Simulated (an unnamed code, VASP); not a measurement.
# Two plane-wave programs on CsSi4Sb2

Contents of INCAR:

```
SYSTEM = CsSi4Sb2
PREC = Accurate
ENCUT = 600
EDIFF = 1E-6
ISMEAR = 0
SIGMA = 0.2
LREAL = .FALSE.
LASPH = .TRUE.
NELM = 60
ALGO = Normal
ISIF = 3
LWAVE = .FALSE.
LCHARG = .FALSE.
GGA = PE
IBRION = 2
NSW = 36
EDIFFG = -0.08
```

KPOINTS

```
Automatic mesh
0
G
  4 4 4
  0 0 0
```

The input POSCAR:

```
CsSi4Sb2
1.0
   -3.5291704600      3.5291704600      3.1149842200
    3.5291704600     -3.5291704600      3.1149842200
    3.5291704600      3.5291704600     -3.1149842200
Cs Si Sb
1 4 2
Direct
    0.0000000000      0.0000000000      0.0000000000
    0.7428534000      0.5000000000      0.2428534000
    0.5000000000      0.7428534000      0.2428534000
    0.5000000000      0.2571466000      0.7571466000
    0.2571466000      0.5000000000      0.7571466000
    0.2500000000      0.7500000000      0.5000000000
    0.7500000000      0.2500000000      0.5000000000
```

Input for the unnamed code:

```yaml
crystal:
  lattice:
    - [-3.52917046, 3.52917046, 3.11498422]
    - [3.52917046, -3.52917046, 3.11498422]
    - [3.52917046, 3.52917046, -3.11498422]
  atoms:
    - { symbol: Cs, position: [0.0, 0.0, 0.0] }
    - { symbol: Si, position: [0.7428534, 0.5, 0.2428534] }
    - { symbol: Si, position: [0.5, 0.7428534, 0.2428534] }
    - { symbol: Si, position: [0.5, 0.2571466, 0.7571466] }
    - { symbol: Si, position: [0.2571466, 0.5, 0.7571466] }
    - { symbol: Sb, position: [0.25, 0.75, 0.5] }
    - { symbol: Sb, position: [0.75, 0.25, 0.5] }
basis:
  ecutwfc: 420
kpoints:
  mp_grid: { grid: [4, 4, 4] }
hamiltonian:
  xc: pbe
scf:
  occupations: { method: gaussian, width: 0.2 }
  lower_state_search: "off"
output:
  forces: true
  stress: true
  eigenvalues: true
relax:
  adjacent_minimum: "off"
  f_tol: 0.08
  max_steps: 16
  cell: { stress_tol: 0.8 }
```

Change from the starting cell: species swapped into the BaNi2P4 type (I4/mmm, No. 139).

Alike in both runs: task relaxation of cell and atoms; functional PBE; k mesh 4 × 4 × 4; occupations gaussian, width 0.2 eV; no spin polarisation.

```csv
,VASP,unnamed code
version,VASP 6.6.1,unnamed code
potentials or method,"VASP PAW PBE potentials, release 64 (Cs_sv, Si, Sb), cutoff 600 eV","scalar-relativistic, plane waves, PAW"
valence electrons in the cell,35,55
```

VASP gave:

| Quantity | Value |
| --- | --- |
| gap on the k mesh at the Fermi level, each at its own relaxed structure (eV) | none |
| relaxed volume (Å³/atom) | 28.84 |
| relaxed length of the cell vector where the two differ most in proportion (Å) | 6.405 |

Question: Which values does the unnamed code return?

Answer: gap on the k mesh at the Fermi level, each at its own relaxed structure (eV): none; relaxed volume (Å³/atom): 28.61; relaxed length of the cell vector where the two differ most in proportion (Å): 6.387.

A gap of «none» marks a metal or a gap that the smearing closes. VASP's potentials hold 35 valence electrons a cell and the unnamed code's 55, so a difference there can come from the potentials and not from the codes.

Neither program's run includes spin-orbit coupling. Noted on VASP's run: the volume moved by over 15 %.

Cost of the runs:

- unnamed code: 49 s of wall time on 1 thread of an Arm Neoverse V2, started by `dft run input.yaml --threads 1 --pin off --max-ram 2560MiB --backend cpu --events-out ev --progress --plain --runs-dir out`.

Each time is that of a single run on a host shared with other jobs, which can slow it. The unnamed code's time covers its whole relaxation, of 10 steps. The unnamed code was a development build.
